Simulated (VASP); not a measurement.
# W3O (P4_2mc) in VASP: notebook

The runs below take W3O through single point, with PBE.

Everything below comes from runs of VASP 6.6.1. Logs are shortened: lines on timing, memory, paths and dates and some standing lists are left out, and cuts for length are marked.

### Step 1. The cell of the first run

Symmetry: P4_2mc, No. 105, tetragonal system. Conventional cell: a = 4.885 Å, b = 4.885 Å, c = 4.885 Å, α = 90.00°, β = 90.00°, γ = 90.00°. Within 3.2 Å of W (site symmetry 2mm) lie 10 W at 2.44 to 2.99 Å and 4 O at 2.69 to 2.78 Å. Within 3.2 Å of W (site symmetry m) lie 10 W at 2.44 to 2.99 Å and 4 O at 2.64 to 2.82 Å. Within 3.5 Å of O (site symmetry 2mm) lie 12 W at 2.64 to 2.82 Å.

### Step 2. Single point, PBE (all W atoms moved -0.100 Å, as atom 1 along Cartesian [0 1 0])

File INCAR:

```
SYSTEM = W3O
PREC     = Accurate       ! precision mode
ENCUT    = 520            ! plane-wave cutoff, eV
EDIFF    = 1E-6           ! SCF threshold, eV
ISMEAR   = 0              ! smearing method
SIGMA    = 0.15           ! smearing width, eV
LREAL    = .FALSE.        ! projectors in reciprocal space
LASPH    = .TRUE.         ! aspherical terms in the spheres
NELM     = 80             ! most SCF steps
ALGO     = Normal         ! electronic algorithm
ISIF     = 2              ! what is computed and relaxed
LWAVE    = .FALSE.        ! write WAVECAR
LCHARG   = .TRUE.         ! write CHGCAR
GGA      = PE             ! functional
LELF     = .TRUE.         ! ELF
LVHAR    = .TRUE.       
NBANDS   = 58             ! bands
```

File KPOINTS:

```
Automatic mesh
0
G
  8 8 8
  0 0 0
```

File POSCAR:

```
W3O
1.0
    4.8845028662      0.0000000000      0.0000000000
    0.0000000000      4.8845028662      0.0000000000
    0.0000000000      0.0000000000      4.8845028662
W O
6 2
Direct
    0.5000000000      0.7295270875      0.0000000000
    0.0000000000      0.4795270875      0.7500000000
    0.2500000000     -0.0204729125      0.5000000000
    0.5000000000      0.2295270875      0.0000000000
    0.0000000000      0.4795270875      0.2500000000
    0.7500000000     -0.0204729125      0.5000000000
    0.5000000000      0.5000000000      0.5000000000
    0.0000000000      0.0000000000      0.0000000000
```

Potentials or basis: VASP PAW PBE potentials, release 64 (W_sv, O).

Run with:

```
cat potpaw_PBE.64/W_sv/POTCAR potpaw_PBE.64/O/POTCAR > POTCAR
mpirun -np 1 vasp_std > vasp.out
```

OUTCAR:

```text
SYSTEM = W3O
   PREC = Accurate
   ENCUT = 520
   EDIFF = 1E-6
   ISMEAR = 0
   LREAL = .FALSE.
   LASPH = .TRUE.
   NELM = 80
   ISIF = 2
   GGA = PE

 ion  position               nearest neighbor table
   1  0.500  0.730  0.000-   4 2.44   4 2.44   7 2.69   7 2.69   6 2.99   3 2.99   3 2.99   6 2.99
                             2 2.99   5 2.99   2 2.99   5 2.99
   2  0.000  0.480  0.750-   5 2.44   5 2.44   8 2.64   1 2.99   6 2.99   3 2.99   4 2.99   3 2.99
                             6 2.99   1 2.99   4 2.99
   3  0.250  0.980  0.500-   6 2.44   6 2.44   7 2.64   5 2.99   1 2.99   2 2.99   1 2.99   4 2.99
                             2 2.99   5 2.99   4 2.99
   4  0.500  0.230  0.000-   1 2.44   1 2.44   8 2.69   8 2.69   6 2.99   2 2.99   3 2.99   6 2.99
                             3 2.99   2 2.99   5 2.99   5 2.99
   5  0.000  0.480  0.250-   2 2.44   2 2.44   8 2.64   4 2.99   6 2.99   1 2.99   3 2.99   3 2.99
                             6 2.99   1 2.99   4 2.99
   6  0.750  0.980  0.500-   3 2.44   3 2.44   7 2.64   4 2.99   5 2.99   2 2.99   1 2.99   4 2.99
                             2 2.99   5 2.99   1 2.99
   7  0.500  0.500  0.500-   3 2.64   6 2.64   1 2.69   1 2.69
   8  0.000  0.000  0.000-   2 2.64   5 2.64   4 2.69   4 2.69

  LATTYP: Found a simple cubic cell.
 ALAT       =     4.8845028662

  Lattice vectors:

 A1 = (   4.8845028662,   0.0000000000,   0.0000000000)
 A2 = (   0.0000000000,   4.8845028662,   0.0000000000)
 A3 = (   0.0000000000,   0.0000000000,   4.8845028662)

Analysis of symmetry for initial positions (statically):
=====================================================================
 Subroutine PRICEL returns:
 Original cell was already a primitive cell.

 Routine SETGRP: Setting up the symmetry group for a
 simple cubic supercell.

 Subroutine GETGRP returns: Found  8 space group operations
 (whereof  4 operations were pure point group operations)
 out of a pool of 48 trial point group operations.

The static configuration has the point symmetry C_2v.
 The point group associated with its full space group is C_4v.

Analysis of symmetry for dynamics (positions and initial velocities):
=====================================================================
 Subroutine PRICEL returns:
 Original cell was already a primitive cell.

 Routine SETGRP: Setting up the symmetry group for a
 simple cubic supercell.

 Subroutine GETGRP returns: Found  8 space group operations
 (whereof  4 operations were pure point group operations)
 out of a pool of 48 trial point group operations.

The dynamic configuration has the point symmetry C_2v.
 The point group associated with its full space group is C_4v.

 Subroutine INISYM returns: Found  8 space group operations
 (whereof  4 operations are pure point group operations),
 and found     1 'primitive' translations

----------------------------------------------------------------------------------------

                                     Primitive cell

  volume of cell :     116.5363

  direct lattice vectors                    reciprocal lattice vectors
     4.884502866  0.000000000  0.000000000     0.204729125  0.000000000  0.000000000
     0.000000000  4.884502866  0.000000000     0.000000000  0.204729125  0.000000000
     0.000000000  0.000000000  4.884502866     0.000000000  0.000000000  0.204729125

  length of vectors
     4.884502866  4.884502866  4.884502866     0.204729125  0.204729125  0.204729125

  position of ions in fractional coordinates (direct lattice)
     0.500000000  0.729527088  0.000000000
     0.000000000  0.479527088  0.750000000
     0.250000000  0.979527088  0.500000000
     0.500000000  0.229527088  0.000000000
     0.000000000  0.479527088  0.250000000
     0.750000000  0.979527088  0.500000000
     0.500000000  0.500000000  0.500000000
     0.000000000  0.000000000  0.000000000

  ion indices of the primitive-cell ions
   primitive index   ion index
                 1           1
                 2           2
                 3           3
                 4           4
                 5           5
                 6           6
                 7           7
                 8           8

----------------------------------------------------------------------------------------

 KPOINTS: Automatic mesh

Automatic generation of k-mesh.
 Grid dimensions read from file:
 generate k-points for:    8    8    8

 Generating k-lattice:

  Cartesian coordinates                     Fractional coordinates (reciprocal lattice)
     0.025591141  0.000000000  0.000000000     0.125000000  0.000000000  0.000000000
     0.000000000  0.025591141  0.000000000     0.000000000  0.125000000  0.000000000
     0.000000000  0.000000000  0.025591141     0.000000000  0.000000000  0.125000000

  Length of vectors
     0.025591141  0.025591141  0.025591141

  Shift w.r.t. Gamma in fractional coordinates (k-lattice)
     0.000000000  0.000000000  0.000000000

 Subroutine IBZKPT returns following result:
 ===========================================

 Found     75 irreducible k-points:

 Following reciprocal coordinates:
            Coordinates               Weight
  0.000000  0.000000  0.000000      1.000000
  0.125000  0.000000  0.000000      4.000000
  0.000000  0.125000  0.000000      2.000000
  0.250000  0.000000  0.000000      4.000000
  0.000000  0.250000  0.000000      2.000000
  0.375000  0.000000  0.000000      4.000000
[... 16 lines left out ...]
  0.375000  0.250000  0.000000      8.000000
  0.000000  0.375000  0.250000      8.000000
 [... further k-points ...]
   k-points           NKPTS =     75   k-points in BZ     NKDIM =     75   number of bands    NBANDS=     58
   number of dos      NEDOS =    301   number of ions     NIONS =      8
   total plane-waves  NPLWV =  46656
   dimension x,y,z NGX =    36 NGY =   36 NGZ =   36
   dimension x,y,z NGXF=    72 NGYF=   72 NGZF=   72
   ions per type =               6   2
   NGX,Y,Z   is equivalent  to a cutoff of  12.25, 12.25, 12.25 a.u.
   NGXF,Y,Z  is equivalent  to a cutoff of  24.51, 24.51, 24.51 a.u.
 SYSTEM =  W3O
   PREC   = accura    normal or accurate (medium, high low for compatibility)
   ISTART =      0    job   : 0-new  1-cont  2-samecut
   ICHARG =      2    charge: 1-file 2-atom 10-const
   ISPIN  =      1    spin polarized calculation?
   LNONCOLLINEAR =      F non collinear calculations
   LSORBIT =      F    spin-orbit coupling
   LASPH  =      T    aspherical Exc in radial PAW
   ENCUT  =  520.0 eV  38.22 Ry    6.18 a.u.   9.08  9.08  9.08*2*pi/ulx,y,z
   NELM   =     80;   NELMIN=  2; NELMDL= -5     # of ELM steps
   EDIFF  = 0.1E-05   stopping-criterion for ELM
   LREAL  =      F    real-space projection
   EDIFFG = 0.1E-04   stopping-criterion for IOM
   NSW    =      0    number of steps for IOM
   IBRION =     -1    ionic relax: 0-MD 1-quasi-New 2-CG
   NFREE  =      0    steps in history (QN), initial steepest desc. (CG)
   ISIF   =      2    stress and relaxation
   ISYM   =      2    0-nonsym 1-usesym 2-fastsym
   POTIM  = 0.5000    time-step for ionic-motion
   TEBEG  =    0.0;   TEEND  =   0.0 temperature during run
   PSTRESS=    0.0 pullay stress
   NELECT =      96.0000    total number of electrons
   NUPDOWN=      -1.0000    fix difference up-down
   EMIN   =  10.00;   EMAX   =-10.00  energy-range for DOS
   EFERMI =   0.00;   METHOD = LEGACY
   ISMEAR =     0;   SIGMA  =   0.15  broadening in eV -4-tet -1-fermi 0-gaus
   EFERMI_NEDOS =   21; number of points for ismear=-14 and -15
   IALGO  =     38    algorithm
   IMIX   =      4    mixing-type and parameters
     AMIX     =   0.40;   BMIX     =  1.00
     AMIX_MAG =   1.60;   BMIX_MAG =  1.00
  volume/ion in A,a.u.               =      14.57        98.30
  Fermi-wavevector in a.u.,A,eV,Ry     =   1.534658  2.900083 32.044094  2.355174
  Thomas-Fermi vector in A             =   2.641555
   LORBIT       =      0    0 simple, 1 ext, 2 COOP (PROOUT), +10 PAW based schemes
   GGA     = PE    functional components
   LHFCALC =     F    Hartree Fock is set to
   AEXX    =    0.0000 exact exchange contribution
   IVDW    =     0    specifies the selected vdW correction
   LEPSILON=     F    determine dielectric tensor
   LRPA    =     F    only Hartree local field effects (RPA)
 non-spin polarized calculation
 Gauss-broadening in eV      SIGMA  =   0.15
  energy-cutoff  :      520.00
  volume of cell :      116.54
 maximum number of plane-waves:      3178
   NGX = 19   NGY = 19   NGZ = 19

 number of electron      95.9999996 magnetization

 Free energy of the ion-electron system (eV)
  ---------------------------------------------------
  ext. energy  EPLUGINS =         0.00000000
  ---------------------------------------------------
  free energy    TOTEN  =       -80.88659444 eV

  energy without entropy =      -80.80981162  energy(sigma->0) =      -80.84820303

 E-fermi :   9.8048     XC(G=0): -13.0680

 val. band max:        9.8023978734   @ k =   0.5000   0.1250   0.1250
 cond. band min:       9.8083838971   @ k =   0.1250   0.0000   0.1250
 fundamental gap:      0.0059860237
 Fermi energy:         9.8048112730

 k-point     1 :       0.0000    0.0000    0.0000
  band No.  band energies     occupation
      1     -64.4652      2.00000
      2     -64.4101      2.00000
      3     -64.4076      2.00000
      4     -64.2018      2.00000
      5     -64.2018      2.00000
      6     -64.1981      2.00000
[... 50 lines left out ...]
     57      13.1079      0.00000
     58      13.7391      0.00000

 k-point     2 :       0.1250    0.0000    0.0000
  band No.  band energies     occupation
      1     -64.4611      2.00000
      2     -64.4099      2.00000
      3     -64.4035      2.00000
      4     -64.2105      2.00000
      5     -64.2019      2.00000
      6     -64.1981      2.00000
[... 50 lines left out ...]
     57      12.9072      0.00000
     58      13.5507      0.00000

 k-point     3 :       0.0000    0.1250    0.0000
  band No.  band energies     occupation
      1     -64.4614      2.00000
      2     -64.4117      2.00000
      3     -64.4015      2.00000
      4     -64.2068      2.00000
      5     -64.2019      2.00000
      6     -64.2019      2.00000
[... 1216 lines left out ...]
      3     -64.3535      2.00000
      4     -64.2719      2.00000
      5     -64.2311      2.00000
      6     -64.2019      2.00000
[... 50 lines left out ...]
     57      12.4767      0.00000
     58      12.5267      0.00000

 k-point    24 :       0.0000    0.3750    0.2500
  band No.  band energies     occupation
      1     -64.4330      2.00000
      2     -64.3989      2.00000
      3     -64.3505      2.00000
      4     -64.2683      2.00000
      5     -64.2347      2.00000
      6     -64.2019      2.00000
[... 50 lines left out ...]
     57      12.4788      0.00000
     58      12.5327      0.00000

 [... further k-points ...]
[... 5 lines left out ...]
  --------------------------------------------------------------------------------------
  -------------------------------------------------------------------------------------
  Total        0.6430904      0.5485628      0.6430904      0.0000000      0.0000000      0.0000000
  in kB        8.8414089      7.5418143      8.8414089      0.0000000      0.0000000      0.0000000
  external PRESSURE =       8.4082107 kB  Pullay stress =       0.0000000 kB

 VOLUME and BASIS-vectors are now :
 -----------------------------------------------------------------------------
  energy-cutoff  :      520.00
  volume of cell :      116.54
      direct lattice vectors                 reciprocal lattice vectors
     4.884502866  0.000000000  0.000000000     0.204729125  0.000000000  0.000000000
     0.000000000  4.884502866  0.000000000     0.000000000  0.204729125  0.000000000
     0.000000000  0.000000000  4.884502866     0.000000000  0.000000000  0.204729125

 POSITION                                       TOTAL-FORCE (eV/Angst)
 -----------------------------------------------------------------------------------
      2.44225      3.56338      0.00000         0.000000     -0.118108     -0.000000
      0.00000      2.34225      3.66338         0.000000     -0.147660     -0.023014
      1.22113      4.78450      2.44225        -0.023014     -0.147660     -0.000000
      2.44225      1.12113      0.00000         0.000000     -0.118108     -0.000000
      0.00000      2.34225      1.22113         0.000000     -0.147660      0.023014
      3.66338      4.78450      2.44225         0.023014     -0.147660     -0.000000
      2.44225      2.44225      2.44225         0.000000      0.413427     -0.000000
      0.00000      0.00000      0.00000         0.000000      0.413427     -0.000000
 -----------------------------------------------------------------------------------
    total drift:                                0.000000     -0.000128     -0.000001

  FREE ENERGIE OF THE ION-ELECTRON SYSTEM (eV)
  ---------------------------------------------------
  free  energy   TOTEN  =       -80.8865944411 eV

  energy  without entropy=      -80.8098116249  energy(sigma->0) =      -80.84820303
```

Run time: 3.4 min. Hardware: 1 thread of AMD EPYC 9R45 (Zen 5), shared host; peak memory 0.42 GiB.

What came out:

| Item | Value |
| --- | --- |
| Free energy | -80.8866 eV |
| Pressure | 0.8 GPa |
| Largest force | 0.413 eV/Å |
| Band gap on the k mesh | zero (bands 48 and 49 overlap by 0.84 eV) |

Forces in eV/Å, atoms in the order of the input:
```
W    0.000 -0.118  0.000
W    0.000 -0.148 -0.023
W   -0.023 -0.148  0.000
W    0.000 -0.118  0.000
W    0.000 -0.148  0.023
W    0.023 -0.148  0.000
O    0.000  0.413  0.000
O    0.000  0.413  0.000
```

Stress tensor (GPa, compression positive):
```
0.88 0.00 0.00
0.00 0.75 0.00
0.00 0.00 0.88
```

Levels at points of the mesh, in eV from the Fermi level:
```
           k point  band 44  band 45  band 46  band 47  band 48  band 49  band 50  band 51  band 52  band 53
(0.00, 0.00, 0.00)    -1.38    -1.37    -0.73     0.12     0.12     0.12     1.30     1.32     1.32     2.25
(0.50, 0.00, 0.00)    -2.10    -0.93    -0.92     0.28     0.41     0.42     0.57     1.04     1.06     1.95
(0.00, 0.50, 0.00)    -2.11    -0.92    -0.92     0.37     0.37     0.41     0.41     1.05     1.05     1.98
(0.50, 0.50, 0.00)    -0.87    -0.87    -0.41    -0.40    -0.29    -0.15    -0.12    -0.11     0.10     0.87
(0.50, 0.00, 0.50)    -0.88    -0.88    -0.42    -0.42    -0.27    -0.16    -0.16    -0.13     0.11     0.86
(0.50, 0.50, 0.50)    -1.46    -0.96    -0.96    -0.91    -0.91    -0.27    -0.27     0.58     0.58     0.58
```

Caveat: the cell differs from its parent crystal (all W atoms moved -0.100 Å, as atom 1 along Cartesian [0 1 0]); spin-orbit coupling is left out, which moves the levels of the heavy elements.

### Step 3. Single point, PBE (all W atoms moved +0.075 Å, as atom 1 along Cartesian [0 1 0])

File INCAR:

```
SYSTEM = W3O
ALGO = Normal
EDIFF = 1E-7
ENCUT = 520
GGA = PE
ISIF = 2
ISMEAR = 0
LASPH = .TRUE.
LCHARG = .TRUE.
LELF = .TRUE.
LREAL = .FALSE.
LVHAR = .TRUE.
LWAVE = .FALSE.
NBANDS = 58
NELM = 60
PREC = Accurate
SIGMA = 0.15
```

File KPOINTS:

```
k-points
0
G
  8 8 8
  0 0 0
```

File POSCAR:

```
W3O
1.0
    4.8845028662      0.0000000000      0.0000000000
    0.0000000000      4.8845028662      0.0000000000
    0.0000000000      0.0000000000      4.8845028662
W O
6 2
Direct
    0.5000000000      0.7653546844      0.0000000000
    0.0000000000      0.5153546844      0.7500000000
    0.2500000000      0.0153546844      0.5000000000
    0.5000000000      0.2653546844      0.0000000000
    0.0000000000      0.5153546844      0.2500000000
    0.7500000000      0.0153546844      0.5000000000
    0.5000000000      0.5000000000      0.5000000000
    0.0000000000      0.0000000000      0.0000000000
```

Potentials or basis: VASP PAW PBE potentials, release 64 (W_sv, O).

Run with:

```
cat potpaw_PBE.64/W_sv/POTCAR potpaw_PBE.64/O/POTCAR > POTCAR
mpirun -np 1 vasp_std > vasp.out
```

It took 3.5 min on 1 thread of AMD EPYC 9R45 (Zen 5), shared host; peak memory 0.42 GiB.

It converged, with:

- Free energy: -80.8685 eV
- Pressure: 0.8 GPa
- Largest force: 0.310 eV/Å
- Band gap on the k mesh: zero (bands 48 and 49 overlap by 0.86 eV)

Forces on the atoms (eV/Å):
```
W    0.000  0.088  0.000
W    0.000  0.111 -0.013
W   -0.013  0.111  0.000
W    0.000  0.088  0.000
W    0.000  0.111  0.013
W    0.013  0.111  0.000
O    0.000 -0.310  0.000
O    0.000 -0.310  0.000
```

Levels at points of the mesh, in eV from the Fermi level:
```csv
k point,band 46,band 47,band 48,band 49,band 50,band 51
"(0.00, 0.00, 0.00)",-0.72,0.12,0.12,0.12,1.31,1.32
"(0.50, 0.00, 0.00)",-0.92,0.32,0.42,0.43,0.53,1.04
"(0.00, 0.50, 0.00)",-0.92,0.40,0.40,0.41,0.41,1.05
"(0.50, 0.50, 0.00)",-0.41,-0.40,-0.29,-0.15,-0.14,-0.11
"(0.50, 0.00, 0.50)",-0.42,-0.42,-0.27,-0.16,-0.16,-0.12
"(0.50, 0.50, 0.50)",-0.96,-0.93,-0.93,-0.26,-0.26,0.58
```

Caveat: the cell differs from its parent crystal (all W atoms moved +0.075 Å, as atom 1 along Cartesian [0 1 0]); spin-orbit coupling is left out, which moves the levels of the heavy elements.
